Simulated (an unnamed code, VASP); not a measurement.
Al3Cu in VASP and in the unnamed code

Contents of INCAR:

```
SYSTEM = Al3Cu
  PREC = Accurate
  ENCUT = 520
  EDIFF = 1E-7
  ISMEAR = 0
  SIGMA = 0.15
  LREAL = .False.
  LASPH = .True.
  NELM = 100
  ALGO = Fast
  ISIF = 2
  LWAVE = .False.
  LCHARG = .True.
  GGA = PS
  LELF = .True.
  LVHAR = .True.
  NBANDS = 18
```

Contents of KPOINTS:

```
regular mesh
0
Gamma
  18 18 8
  0 0 0
```

POSCAR

```
Al3Cu
1.0
    2.7348415716      0.0000000000      0.0000000000
    0.0000000000      2.7348415716      0.0000000000
    0.0000000000      0.0000000000      7.8543226961
Al Cu
3 1
Direct
    0.0000000000      0.0000000000      0.5000000000
    0.5000000000      0.5000000000      0.2206884206
    0.5000000000      0.5000000000      0.7793115794
    0.0000000000      0.0000000000      0.0000000000
```

Input for the unnamed code:

```yaml
crystal:
  lattice:
    - [2.7348415716, 0.0, 0.0]
    - [0.0, 2.7348415716, 0.0]
    - [0.0, 0.0, 7.8543226961]
  atoms:
    - { symbol: Al, position: [0.0, 0.0, 0.5] }
    - { symbol: Al, position: [0.5, 0.5, 0.2206884206] }
    - { symbol: Al, position: [0.5, 0.5, 0.7793115794] }
    - { symbol: Cu, position: [0.0, 0.0, 0.0] }
basis:
  ecutwfc: 420
kpoints:
  mp_grid: { grid: [18, 18, 8] }
hamiltonian:
  xc: pbesol
scf:
  occupations: { method: gaussian, width: 0.15 }
output:
  forces: true
  stress: true
  eigenvalues: true
```

Alike in both runs: task single point; functional PBEsol; k mesh 18 × 18 × 8; occupations gaussian, width 0.15 eV; no spin polarisation.

|  | VASP | unnamed code |
| --- | --- | --- |
| version | VASP 6.6.1 | unnamed code |
| potentials or method | VASP PAW PBE potentials, release 64 (Al, Cu) | scalar-relativistic, plane waves, PAW |
| plane-wave cutoff (eV) | 520 | 420 |
| valence electrons in the cell | 20 | 28 |

VASP gave:

* gap on the k mesh at the Fermi level (eV): none
* pressure (GPa): 0.6
* traceless stress, the component that is largest in VASP (GPa): -5.39
* rms of the force components (eV/Å): 0.048

Estimate the unnamed code's values.

gap on the k mesh at the Fermi level (eV): none; pressure (GPa): 0.3; traceless stress, the component that is largest in VASP (GPa): -5.42; rms of the force components (eV/Å): 0.039.

VASP's potentials were made for PBE, not for PBEsol. Atom by atom the forces differ by 0.009 eV/Å (rms over components). A gap of «none» marks a metal or a gap that the smearing closes. VASP's potentials hold 20 valence electrons a cell and the unnamed code's 28, so a difference there can come from the potentials and not from the codes.

How long it took:

|  | VASP | unnamed code |
| --- | --- | --- |
| wall time | not given | 30 s |
| run on | 1 core | 1 thread |
| processor | Intel Xeon Platinum 8488C (Sapphire Rapids) | Arm Neoverse N1 |
| launch command | `mpirun -np 1 vasp_std > vasp.out` | `dft run input.yaml --threads 1 --pin off --max-ram 2560MiB --backend cpu --events-out ev --progress --plain --runs-dir out` |

Each run was timed once on a host shared with other jobs, which can slow it. A run may also have computed things that aren't shown. The unnamed code was a development build.
